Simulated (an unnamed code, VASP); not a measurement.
# Two plane-wave programs on Si2B2C

The input INCAR:

```
SYSTEM = Si2B2C
PREC = Accurate ; ENCUT = 910
EDIFF = 1E-7 ; ISMEAR = 0
SIGMA = 0.1 ; LREAL = .FALSE.
LASPH = .TRUE. ; NELM = 120
ALGO = Normal ; ISIF = 3
LWAVE = .FALSE. ; LCHARG = .FALSE.
GGA = PE ; IBRION = 2
NSW = 90 ; EDIFFG = -0.04
GGA_COMPAT = .FALSE. ; NELMIN = 4
```

File KPOINTS:

```
regular mesh
0
G
  6 6 4
  0 0 0
```

The input POSCAR:

```
Si2B2C
1.0
    3.9976192800      0.0000000000      0.0000000000
   -1.9988096400      3.4620398500      0.0000000000
    0.0000000000      0.0000000000      4.1034373400
Si B C
2 2 1
Direct
    0.3333333300      0.6666666700      0.8368567900
    0.6666666700      0.3333333300      0.1631432100
    0.3333333300      0.6666666700      0.3425976500
    0.6666666700      0.3333333300      0.6574023500
    0.0000000000      0.0000000000      0.0000000000
```

Input for the unnamed code:

```yaml
crystal:
  lattice:
    - [3.99761928, 0.0, 0.0]
    - [-1.99880964, 3.46203985, 0.0]
    - [0.0, 0.0, 4.10343734]
  atoms:
    - { symbol: Si, position: [0.33333333, 0.66666667, 0.83685679] }
    - { symbol: Si, position: [0.66666667, 0.33333333, 0.16314321] }
    - { symbol: B, position: [0.33333333, 0.66666667, 0.34259765] }
    - { symbol: B, position: [0.66666667, 0.33333333, 0.65740235] }
    - { symbol: C, position: [0.0, 0.0, 0.0] }
basis:
  ecutwfc: 420
kpoints:
  mp_grid: { grid: [6, 6, 4] }
hamiltonian:
  xc: pbe
scf:
  occupations: { method: gaussian, width: 0.1 }
  lower_state_search: "off"
output:
  forces: true
  stress: true
  eigenvalues: true
relax:
  adjacent_minimum: "off"
  f_tol: 0.04
  max_steps: 70
  cell: { stress_tol: 0.4 }
```

Alike in both runs: task relaxation of cell and atoms; functional PBE; k mesh 6 × 6 × 4; occupations gaussian, width 0.1 eV; no spin polarisation.

```csv
,VASP,unnamed code
version,VASP 6.6.1,unnamed code
potentials or method,"VASP PAW PBE potentials, release 64 (Si, B_h, C_h), cutoff 910 eV","scalar-relativistic, plane waves, PAW"
valence electrons in the cell,18,18
```

The unnamed code gave:

* gap on the k mesh at the Fermi level, each at its own relaxed structure (eV): none
* relaxed volume (Å³/atom): 10.71
* relaxed cell length with the largest relative difference (Å): 3.411

Estimate VASP's values.

gap on the k mesh at the Fermi level, each at its own relaxed structure (eV): none; relaxed volume (Å³/atom): 8.77; relaxed cell length with the largest relative difference (Å): 2.979.

A gap of «none» marks a metal or a gap that the smearing closes. One of these differences is far larger than is usual between the two programs; its cause wasn't traced.

The k mesh is coarse, so the values compare programs but aren't converged. Noted on VASP's run: the cutoff is short for stress, so the pressure is rough; the volume moved by over 15 %.

Run times:

|  | unnamed code | VASP |
| --- | --- | --- |
| wall time | 35 s | not given |
| run on | 1 thread | 1 core |
| processor | Arm Neoverse V1 | Intel Xeon 6975P-C (Granite Rapids) |
| launch command | `dft run input.yaml --threads 1 --pin off --max-ram 2560MiB --backend cpu --events-out ev --progress --plain --runs-dir out` | `mpirun -np 1 vasp_std > vasp.out` |

Each run was timed once on a host shared with other jobs, which can slow it. The unnamed code's time covers its whole relaxation, of 21 steps. The unnamed code was a development build. These times show the scale of the cost.
